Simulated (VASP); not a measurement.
# NaH (Fm-3m) in VASP: single point with r2SCAN

Aim: the single point of NaH with r2SCAN.

Everything below comes from runs of VASP 6.6.1. Logs are shortened: lines on timing, memory, paths and dates and some standing lists are left out, and cuts for length are marked.

## 1. The cell of the first run

The structure is cubic, space group Fm-3m (No. 225). The conventional cell has a = 4.792 Å, b = 4.792 Å, c = 4.792 Å, α = 90.00°, β = 90.00°, γ = 90.00°. Na (site symmetry m-3m) has 6 H at 2.40 Å within 3.2 Å. Within 3.2 Å of H (site symmetry m-3m) lie 6 Na at 2.40 Å.

## 2. Single point, r2SCAN

POSCAR reads:

```
NaH
1.0
    0.0000000000      2.3957637966      2.3957637966
    2.3957637966      0.0000000000      2.3957637966
    2.3957637966      2.3957637966      0.0000000000
Na H
1 1
Direct
    0.0000000000      0.0000000000      0.0000000000
    0.5000000000      0.5000000000      0.5000000000
```

INCAR.step1 reads:

```
  ALGO = Normal
  EDIFF = 1E-5
  ENCUT = 550
  GGA = PE
  GGA_COMPAT = False
  ISMEAR = 0
  LASPH = True
  LCHARG = False
  LREAL = False
  LWAVE = True
  NBANDS = 11
  NELM = 120
  PREC = Accurate
  SIGMA = 0.02
```

INCAR.step2 reads:

```
  ALGO = Normal
  EDIFF = 1E-6
  ENCUT = 550
  GGA_COMPAT = False
  ISIF = 2
  ISMEAR = 0
  ISTART = 1
  LASPH = True
  LCHARG = False
  LMIXTAU = True
  LREAL = False
  LWAVE = False
  METAGGA = R2SCAN
  NBANDS = 11
  NELM = 120
  PREC = Accurate
  SIGMA = 0.02
```

KPOINTS reads:

```
k-points
0
Gamma
  8 8 8
```

Potentials or basis: VASP PAW PBE potentials, release 64 (Na_pv, H).

On the command line:

```
> cat potpaw_PBE.64/Na_pv/POTCAR potpaw_PBE.64/H/POTCAR > POTCAR
> cp INCAR.step1 INCAR
> mpirun -np 1 vasp_std > vasp.out
> cp INCAR.step2 INCAR
> mpirun -np 1 vasp_std > vasp.out
```

OUTCAR:

```text
EDIFF = 1E-6
   ENCUT = 550
   ISIF = 2
   ISMEAR = 0
   ISTART = 1
   LASPH = True
   LREAL = False
   METAGGA = R2SCAN
   NELM = 120
   PREC = Accurate

 ion  position               nearest neighbor table
   1  0.000  0.000  0.000-
   2  0.500  0.500  0.500-

  LATTYP: Found a face centered cubic cell.
 ALAT       =     4.7915275932

  Lattice vectors:

 A1 = (   0.0000000000,   2.3957637966,   2.3957637966)
 A2 = (   2.3957637966,   0.0000000000,   2.3957637966)
 A3 = (   2.3957637966,   2.3957637966,   0.0000000000)

Analysis of symmetry for initial positions (statically):
=====================================================================
 Subroutine PRICEL returns:
 Original cell was already a primitive cell.

 Routine SETGRP: Setting up the symmetry group for a
 face centered cubic supercell.

 Subroutine GETGRP returns: Found 48 space group operations
 (whereof 48 operations were pure point group operations)
 out of a pool of 48 trial point group operations.

The static configuration has the point symmetry O_h .

Analysis of symmetry for dynamics (positions and initial velocities):
=====================================================================
 Subroutine PRICEL returns:
 Original cell was already a primitive cell.

 Routine SETGRP: Setting up the symmetry group for a
 face centered cubic supercell.

 Subroutine GETGRP returns: Found 48 space group operations
 (whereof 48 operations were pure point group operations)
 out of a pool of 48 trial point group operations.

The dynamic configuration has the point symmetry O_h .

 Subroutine INISYM returns: Found 48 space group operations
 (whereof 48 operations are pure point group operations),
 and found     1 'primitive' translations

----------------------------------------------------------------------------------------

                                     Primitive cell

  volume of cell :      27.5019

  direct lattice vectors                    reciprocal lattice vectors
     0.000000000  2.395763797  2.395763797    -0.208701710  0.208701710  0.208701710
     2.395763797  0.000000000  2.395763797     0.208701710 -0.208701710  0.208701710
     2.395763797  2.395763797  0.000000000     0.208701710  0.208701710 -0.208701710

  length of vectors
     3.388121653  3.388121653  3.388121653     0.361481965  0.361481965  0.361481965

  position of ions in fractional coordinates (direct lattice)
     0.000000000  0.000000000  0.000000000
     0.500000000  0.500000000  0.500000000

  ion indices of the primitive-cell ions
   primitive index   ion index
                 1           1
                 2           2

----------------------------------------------------------------------------------------

 KPOINTS: k-points

Automatic generation of k-mesh.
 Grid dimensions read from file:
 generate k-points for:    8    8    8

 Generating k-lattice:

  Cartesian coordinates                     Fractional coordinates (reciprocal lattice)
    -0.026087714  0.026087714  0.026087714     0.125000000  0.000000000  0.000000000
     0.026087714 -0.026087714  0.026087714     0.000000000  0.125000000  0.000000000
     0.026087714  0.026087714 -0.026087714     0.000000000  0.000000000  0.125000000

  Length of vectors
     0.045185246  0.045185246  0.045185246

  Shift w.r.t. Gamma in fractional coordinates (k-lattice)
     0.000000000  0.000000000  0.000000000

 Subroutine IBZKPT returns following result:
 ===========================================

 Found     29 irreducible k-points:

 Following reciprocal coordinates:
            Coordinates               Weight
  0.000000  0.000000  0.000000      1.000000
  0.125000  0.000000  0.000000      8.000000
  0.250000  0.000000  0.000000      8.000000
  0.375000  0.000000  0.000000      8.000000
  0.500000  0.000000  0.000000      4.000000
  0.125000  0.125000  0.000000      6.000000
[... 16 lines left out ...]
  0.500000  0.250000  0.125000     48.000000
 -0.375000  0.250000  0.125000     24.000000
 [... further k-points ...]
   k-points           NKPTS =     29   k-points in BZ     NKDIM =     29   number of bands    NBANDS=     11
   number of dos      NEDOS =    301   number of ions     NIONS =      2
   total plane-waves  NPLWV =  21952
   dimension x,y,z NGX =    28 NGY =   28 NGZ =   28
   dimension x,y,z NGXF=    56 NGYF=   56 NGZF=   56
   ions per type =               1   1
   NGX,Y,Z   is equivalent  to a cutoff of  13.74, 13.74, 13.74 a.u.
   NGXF,Y,Z  is equivalent  to a cutoff of  27.48, 27.48, 27.48 a.u.
 SYSTEM =  unknown system
   PREC   = accura    normal or accurate (medium, high low for compatibility)
   ISTART =      1    job   : 0-new  1-cont  2-samecut
   ICHARG =      0    charge: 1-file 2-atom 10-const
   ISPIN  =      1    spin polarized calculation?
   LNONCOLLINEAR =      F non collinear calculations
   LSORBIT =      F    spin-orbit coupling
   LASPH  =      T    aspherical Exc in radial PAW
   ENCUT  =  550.0 eV  40.42 Ry    6.36 a.u.   6.48  6.48  6.48*2*pi/ulx,y,z
   NELM   =    120;   NELMIN=  2; NELMDL=  0     # of ELM steps
   EDIFF  = 0.1E-05   stopping-criterion for ELM
   LREAL  =      F    real-space projection
   EDIFFG = 0.1E-04   stopping-criterion for IOM
   NSW    =      0    number of steps for IOM
   IBRION =     -1    ionic relax: 0-MD 1-quasi-New 2-CG
   NFREE  =      0    steps in history (QN), initial steepest desc. (CG)
   ISIF   =      2    stress and relaxation
   ISYM   =      2    0-nonsym 1-usesym 2-fastsym
   POTIM  = 0.5000    time-step for ionic-motion
   TEBEG  =    0.0;   TEEND  =   0.0 temperature during run
   PSTRESS=    0.0 pullay stress
   NELECT =       8.0000    total number of electrons
   NUPDOWN=      -1.0000    fix difference up-down
   EMIN   =  10.00;   EMAX   =-10.00  energy-range for DOS
   EFERMI =   0.00;   METHOD = LEGACY
   ISMEAR =     0;   SIGMA  =   0.02  broadening in eV -4-tet -1-fermi 0-gaus
   EFERMI_NEDOS =   21; number of points for ismear=-14 and -15
   IALGO  =     38    algorithm
   IMIX   =      4    mixing-type and parameters
     AMIX     =   0.40;   BMIX     =  1.00
     AMIX_MAG =   1.60;   BMIX_MAG =  1.00
  volume/ion in A,a.u.               =      13.75        92.80
  Fermi-wavevector in a.u.,A,eV,Ry     =   1.084720  2.049823 16.008842  1.176617
  Thomas-Fermi vector in A             =   2.220816
   LORBIT       =      0    0 simple, 1 ext, 2 COOP (PROOUT), +10 PAW based schemes
   METAGGA = R2SCAN    functional components
   LHFCALC =     F    Hartree Fock is set to
   AEXX    =    0.0000 exact exchange contribution
   IVDW    =     0    specifies the selected vdW correction
   LEPSILON=     F    determine dielectric tensor
   LRPA    =     F    only Hartree local field effects (RPA)
 non-spin polarized calculation
 Gauss-broadening in eV      SIGMA  =   0.02
  energy-cutoff  :      550.00
  volume of cell :       27.50
 maximum number of plane-waves:       821
 NGX is ok and might be reduce to    28

 number of electron       7.9999992 magnetization

 Free energy of the ion-electron system (eV)
  ---------------------------------------------------
  ext. energy  EPLUGINS =         0.00000000
  ---------------------------------------------------
  free energy    TOTEN  =        -7.60327338 eV

  energy without entropy =       -7.60327338  energy(sigma->0) =       -7.60327338

 E-fermi :  -1.1687     XC(G=0):  -8.2317

 val. band max:       -1.3752043095   @ k =  -0.2500   0.5000   0.2500
 cond. band min:       3.0405887050   @ k =   0.5000   0.0000   0.0000
 fundamental gap:      4.4157930146
 Fermi energy:        -1.1687409061

 k-point     1 :       0.0000    0.0000    0.0000
  band No.  band energies     occupation
      1     -24.2280      2.00000
      2     -24.2280      2.00000
      3     -24.2280      2.00000
      4      -4.9964      2.00000
      5      10.3006      0.00000
      6      15.1714      0.00000
      7      15.1714      0.00000
      8      15.1714      0.00000
      9      16.1590      0.00000
     10      16.1590      0.00000
     11      16.1590      0.00000

 k-point     2 :       0.1250    0.0000    0.0000
  band No.  band energies     occupation
      1     -24.2424      2.00000
      2     -24.2296      2.00000
      3     -24.2296      2.00000
      4      -4.7207      2.00000
      5       9.2430      0.00000
      6      12.5987      0.00000
      7      14.3458      0.00000
      8      14.3458      0.00000
      9      17.0580      0.00000
     10      17.0580      0.00000
     11      17.4449      0.00000

 k-point     3 :       0.2500    0.0000    0.0000
  band No.  band energies     occupation
      1     -24.2768      2.00000
      2     -24.2336      2.00000
      3     -24.2336      2.00000
      4      -3.9409      2.00000
      5       6.6490      0.00000
      6      11.2190      0.00000
      7      13.4605      0.00000
      8      13.4605      0.00000
      9      17.2444      0.00000
     10      17.2444      0.00000
     11      18.8702      0.00000

 k-point     4 :       0.3750    0.0000    0.0000
  band No.  band energies     occupation
      1     -24.3108      2.00000
      2     -24.2376      2.00000
      3     -24.2376      2.00000
      4      -2.8660      2.00000
      5       4.1742      0.00000
      6      10.6579      0.00000
      7      12.8938      0.00000
      8      12.8938      0.00000
      9      16.7201      0.00000
     10      16.7201      0.00000
     11      19.2162      0.00000

 k-point     5 :       0.5000    0.0000    0.0000
  band No.  band energies     occupation
      1     -24.3247      2.00000
      2     -24.2392      2.00000
      3     -24.2392      2.00000
      4      -2.2199      2.00000
      5       3.0406      0.00000
      6      10.4984      0.00000
      7      12.6987      0.00000
      8      12.6987      0.00000
      9      16.4995      0.00000
     10      16.4995      0.00000
     11      19.0492      0.00000
[... 211 lines left out ...]
 k-point    21 :       0.5000    0.5000    0.0000
  band No.  band energies     occupation
      1     -24.3130      2.00000
      2     -24.2605      2.00000
      3     -24.2605      2.00000
      4      -1.5490      2.00000
      5       3.8709      0.00000
      6       9.4302      0.00000
      7      10.1769      0.00000
      8      10.1769      0.00000
      9      11.9483      0.00000
     10      23.9094      0.00000
     11      25.5535      0.00000

 k-point    22 :       0.3750    0.2500    0.1250
  band No.  band energies     occupation
      1     -24.2843      2.00000
      2     -24.2504      2.00000
      3     -24.2390      2.00000
      4      -3.3181      2.00000
      5       6.2565      0.00000
      6       8.6306      0.00000
      7      11.8235      0.00000
      8      14.7266      0.00000
      9      15.3614      0.00000
     10      18.0109      0.00000
     11      20.7902      0.00000

 k-point    23 :       0.5000    0.2500    0.1250
  band No.  band energies     occupation
      1     -24.3021      2.00000
      2     -24.2601      2.00000
      3     -24.2441      2.00000
      4      -2.3778      2.00000
      5       4.7021      0.00000
      6       7.4464      0.00000
      7      10.9513      0.00000
      8      14.8755      0.00000
      9      16.0682      0.00000
     10      18.2180      0.00000
     11      20.5348      0.00000

 k-point    24 :      -0.3750    0.2500    0.1250
  band No.  band energies     occupation
      1     -24.3097      2.00000
      2     -24.2630      2.00000
      3     -24.2470      2.00000
      4      -1.8478      2.00000
      5       3.8448      0.00000
      6       7.1795      0.00000
      7      10.5934      0.00000
      8      14.8432      0.00000
      9      15.9241      0.00000
     10      19.3248      0.00000
     11      21.5310      0.00000

 [... further k-points ...]

------------------------ aborting loop because EDIFF is reached ----------------------------------------

  FORCE on cell =-STRESS in cart. coord.  units (eV):
  Direction    XX          YY          ZZ          XY          YZ          ZX
  --------------------------------------------------------------------------------------
  -------------------------------------------------------------------------------------
  Total       -0.0407080     -0.0407080     -0.0407080      0.0000000      0.0000000      0.0000000
  in kB       -2.3715283     -2.3715283     -2.3715283      0.0000000      0.0000000      0.0000000
  external PRESSURE =      -2.3715283 kB  Pullay stress =       0.0000000 kB

 VOLUME and BASIS-vectors are now :
 -----------------------------------------------------------------------------
  energy-cutoff  :      550.00
  volume of cell :       27.50
      direct lattice vectors                 reciprocal lattice vectors
     0.000000000  2.395763797  2.395763797    -0.208701710  0.208701710  0.208701710
     2.395763797  0.000000000  2.395763797     0.208701710 -0.208701710  0.208701710
     2.395763797  2.395763797  0.000000000     0.208701710  0.208701710 -0.208701710

 POSITION                                       TOTAL-FORCE (eV/Angst)
 -----------------------------------------------------------------------------------
      0.00000      0.00000      0.00000        -0.000000     -0.000000     -0.000000
      2.39576      2.39576      2.39576         0.000000      0.000000      0.000000
 -----------------------------------------------------------------------------------
    total drift:                               -0.000000      0.000000      0.000000

  FREE ENERGIE OF THE ION-ELECTRON SYSTEM (eV)
  ---------------------------------------------------
  free  energy   TOTEN  =        -7.6032733803 eV

  energy  without entropy=       -7.6032733803  energy(sigma->0) =       -7.60327338
```

It took 31 s on 1 thread of AMD EPYC 7R13 (Zen 3), shared host; peak memory 0.13 GiB.

What came out:

```yaml
Free_energy: -7.6033 eV
Pressure: -0.2 GPa
Band_gap_on_the_k_mesh: 4.42 eV (least direct gap 5.26 eV)
```

Caveat: the PAW data sets were made with another functional, which shifts forces and pressure a little. A k mesh can miss the band edges.
